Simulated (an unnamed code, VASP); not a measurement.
## PbSeS in VASP and in the unnamed code

```
Pb S Se
1.0
     3.89399    0.00000    0.00000
    -1.94699    3.37229    0.00000
     0.00000    0.00000   30.13158
Pb S Se
1 1 1
Direct
  0.00000 0.00000 0.30042
  0.33333 0.66667 0.35051
  0.66667 0.33333 0.24514
```

Alike in both runs: task single point; functional r2SCAN; k mesh 12 × 12 × 1; no spin polarisation.

```csv
,VASP,unnamed code
version,VASP 6.6.1,unnamed code
potentials or method,"VASP PAW PBE potentials, release 64 (Pb_d, S, Se)","plane waves, PAW"
plane-wave cutoff (eV),520,500
occupations,"gaussian, width 0.01 eV",fixed
valence electrons in the cell,26,36
```

The unnamed code gave:

- gap on the k mesh at the Fermi level (eV): 0.46
- rms of the force components (eV/Å): 0.000

Task: What did VASP give for the same quantities?

Result: gap on the k mesh at the Fermi level (eV): 0.45; rms of the force components (eV/Å): 0.006.

VASP's potentials were made for PBE, not for r2SCAN. Atom by atom the forces differ by 0.006 eV/Å (rms over components). VASP's potentials hold 26 valence electrons a cell and the unnamed code's 36, so a difference there can come from the potentials and not from the codes. The unnamed code's warnings: metallic iterate.

Spin-orbit coupling is off throughout.

Time and hardware:

|  | VASP | unnamed code |
| --- | --- | --- |
| wall time | not given | 27 s |
| run on | 1 core | 2 threads |
| processor | Intel Xeon Platinum 8259CL (Skylake/Cascade Lake) | Arm Neoverse V2 |
| launch command | `mpirun -np 1 vasp_std > vasp.out` | `dft run input.yaml --threads 2 --pin off --max-ram 2764MiB --backend cpu --events-out ev --progress --plain --runs-dir out` |

Each run was timed once on a host shared with other jobs, which can slow it. A run may also have computed things that aren't shown. The unnamed code was a development build.
